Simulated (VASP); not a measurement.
SiNi: single point with PBE

Crystal: SiNi.

```
Si Ni
1.0
     0.00000    3.39706    5.59850
     5.13841    0.00000    5.59850
     5.13841    3.39706    0.00000
Si Ni
8 8
Direct
  0.25747 0.32837 0.49253
  0.75747 0.82837 0.99253
  0.24253 0.17163 0.00747
  0.74253 0.67163 0.50747
  0.17163 0.74253 0.57837
  0.67163 0.24253 0.07837
  0.32837 0.75747 0.92163
  0.82837 0.25747 0.42163
  0.21508 0.47349 0.03492
  0.71508 0.97349 0.53492
  0.28492 0.02651 0.46508
  0.78492 0.52651 0.96508
  0.02651 0.78492 0.22349
  0.52651 0.28492 0.72349
  0.47349 0.71508 0.27651
  0.97349 0.21508 0.77651
```

| Quantity | Value |
| --- | --- |
| Program | VASP 6.6.1 |
| Task | single point |
| Functional | PBE |
| Potentials or basis | VASP PAW PBE potentials, release 64 (Si, Ni) |
| Cutoff | 600 eV |
| k mesh | 4 × 4 × 4 |
| Occupations | methfessel-paxton, width 0.1 eV |
| Spin | no spin polarisation |

```
Pressure               : 0.0 GPa
Largest force          : 0.016 eV/Å
Band gap on the k mesh : zero (bands 56 and 57 overlap by 0.45 eV)
```

Forces in eV/Å, atoms in the order of the input:
```
Si   0.016  0.000  0.004
Si   0.016  0.000  0.004
Si  -0.016  0.000 -0.004
Si  -0.016  0.000 -0.004
Si   0.016  0.000 -0.004
Si   0.016  0.000 -0.004
Si  -0.016  0.000  0.004
Si  -0.016  0.000  0.004
Ni   0.012  0.000 -0.003
Ni   0.012  0.000 -0.003
Ni  -0.012  0.000  0.003
Ni  -0.012  0.000  0.003
Ni   0.012  0.000  0.003
Ni   0.012  0.000  0.003
Ni  -0.012  0.000 -0.003
Ni  -0.012  0.000 -0.003
```

Stress tensor (GPa, compression positive):
```
 0.30  0.00  0.00
 0.00 -0.62  0.00
 0.00  0.00  0.22
```

Levels at points of the mesh, in eV from the Fermi level:
| k point | band 53 | band 54 | band 55 | band 56 | band 57 | band 58 | band 59 | band 60 |
| --- | --- | --- | --- | --- | --- | --- | --- | --- |
| (0.00, 0.00, 0.00) | -1.81 | -1.28 | -1.16 | -0.95 | 0.62 | 1.23 | 2.49 | 2.49 |
| (0.50, 0.00, 0.00) | -1.06 | -1.06 | -0.40 | -0.40 | 0.00 | 0.00 | 0.62 | 0.62 |
| (0.50, 0.50, 0.00) | -1.41 | -1.41 | -0.25 | -0.25 | 0.40 | 0.40 | 0.40 | 0.40 |
| (0.50, 0.00, 0.50) | -0.99 | -0.99 | -0.63 | -0.63 | 0.77 | 0.77 | 1.95 | 1.95 |
| (0.00, 0.50, 0.50) | -1.71 | -1.71 | 0.15 | 0.15 | 0.96 | 0.96 | 1.04 | 1.04 |

It took 13 min on 1 thread of Oxide Virtual Turin-like Processor, with other jobs on the host, peak memory 0.51 GiB.

Spin polarisation is off, so any magnetic state and its effect on volume and gap are missing.
